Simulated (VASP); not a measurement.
# GaN: relaxation of cell and atoms with PBE

Crystal: GaN.

```
Ga N
1.0
     3.24892    0.00000    0.00000
    -1.62446    2.81365    0.00000
     0.00000    0.00000    5.29294
Ga N
2 2
Direct
  0.66667 0.33333 0.49913
  0.33333 0.66667 0.99913
  0.66667 0.33333 0.87587
  0.33333 0.66667 0.37587
```

```json
{
  "Program": "VASP 6.6.1",
  "Task": "relaxation of cell and atoms",
  "Functional": "PBE",
  "Potentials or basis": "VASP PAW PBE potentials, release 64 (Ga_d, N)",
  "Cutoff": "600 eV",
  "k mesh": "12 × 12 × 6",
  "Occupations": "gaussian, width 0.02 eV",
  "Spin": "no spin polarisation",
  "Target pressure": "-3 GPa",
  "Dipole correction": "no",
  "Further INCAR settings": "ALGO = Normal; EDIFF = 1e-07; IBRION = 2; EDIFFG = -0.008; NSW = 70; ISIF = 3"
}
```

The relaxed volume is 11.97 Å³/atom and the relaxed cell is a = 3.238 Å, b = 3.238 Å, c = 5.275 Å, α = 90.00°, β = 90.00°, γ = 120.00°. The space group after relaxing (to 0.1 Å) is P6_3mc (No. 186). The energy change on relaxing (the run minimises the enthalpy) is -3.0 meV/atom. The ionic steps are 3, the pressure after relaxing is -3.0 GPa and the band gap on the k mesh is 1.60 eV.

The path:
```tsv
step	energy change (eV)	largest force (eV/Å)	pressure (GPa)	volume (Å³)
1	0.0000	0.0043	-4.61	48.38
2	-0.0172	0.0046	-1.85	47.54
3	-0.0119	0.0008	-2.97	47.88
```

Final structure:
```
Ga N
1.0
     3.23754    0.00000    0.00000
    -1.61877    2.80379    0.00000
     0.00000    0.00000    5.27514
Ga N
2 2
Cartesian
  1.6188 0.9346 2.6329
  0.0000 1.8692 5.2705
  1.6188 0.9346 4.6204
  0.0000 1.8692 1.9829
```

Levels at points of the mesh, in eV from the valence-band top:
```csv
k point,band 16,band 17,band 18,band 19,band 20,band 21
"(0.00, 0.00, 0.00)",-0.03,0.00,0.00,1.60,3.95,8.92
"(0.50, 0.00, 0.00)",-2.58,-2.06,-0.94,4.93,5.26,5.94
"(0.00, 0.00, 0.50)",-0.50,-0.50,-0.50,3.95,3.95,8.22
"(0.50, 0.00, 0.50)",-1.83,-1.79,-1.79,4.25,4.25,7.46
```

Run time: 2.5 min on 1 thread of AMD EPYC 9R45 96-Core Processor (Zen 5), on a shared host, peak memory 0.21 GiB.

Caveat: the cell is relaxed towards a set pressure, so the run minimises the enthalpy, not the energy.
